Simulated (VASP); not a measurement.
Here is a VASP 6.6.1 calculation.

POSCAR

```
Sn
1.0
    0.0000000000      3.2840539893      3.2840539893
    3.2840539893      0.0000000000      3.2840539893
    3.2840539893      3.2840539893      0.0000000000
Sn
2
Direct
    0.5000000000      0.5000000000      0.5000000000
    0.7500000000      0.7500000000      0.7500000000
```

Contents of INCAR.step1:

```
SYSTEM = Sn
PREC = Accurate
ENCUT = 520
ISMEAR = 1
SIGMA = 0.3
LREAL = .FALSE.
LASPH = .TRUE.
NELM = 80
NBANDS = 21
GGA = PE
ALGO = Normal
EDIFF = 1E-4
LWAVE = .TRUE.
LCHARG = .FALSE.
```

INCAR.step2

```
SYSTEM = Sn
PREC = Accurate
ENCUT = 520
EDIFF = 1E-6
ISMEAR = 1
SIGMA = 0.3
LREAL = .FALSE.
LASPH = .TRUE.
NELM = 80
ALGO = Normal
ISIF = 2
LWAVE = .FALSE.
LCHARG = .TRUE.
METAGGA = R2SCAN
LMIXTAU = .TRUE.
LELF = .TRUE.
LVHAR = .TRUE.
NBANDS = 21
ISTART = 1
```

Contents of KPOINTS:

```
regular mesh
0
G
  8 8 8
  0 0 0
```

Potentials or basis: VASP PAW PBE potentials, release 64 (Sn_d).

Run with:

```console
$ cat potpaw_PBE.64/Sn_d/POTCAR > POTCAR
$ cp INCAR.step1 INCAR
$ mpirun -np 1 vasp_std > vasp.out
$ cp INCAR.step2 INCAR
$ mpirun -np 1 vasp_std > vasp.out
```

Q: Predict the band gap on the k mesh.

A: Zero (filled and empty bands touch).

Q: What does it give for the pressure?

A: -0.1 GPa.

Caveat: the PAW data sets were made with another functional, which shifts forces and pressure a little; spin-orbit coupling is left out, which moves the levels of the heavy elements.

The r2SCAN single point behind this (2 atoms in its input) needed 2.2 min of wall time on one MPI rank of Intel Xeon Platinum 8259CL (Skylake/Cascade Lake). The host was shared with other jobs.
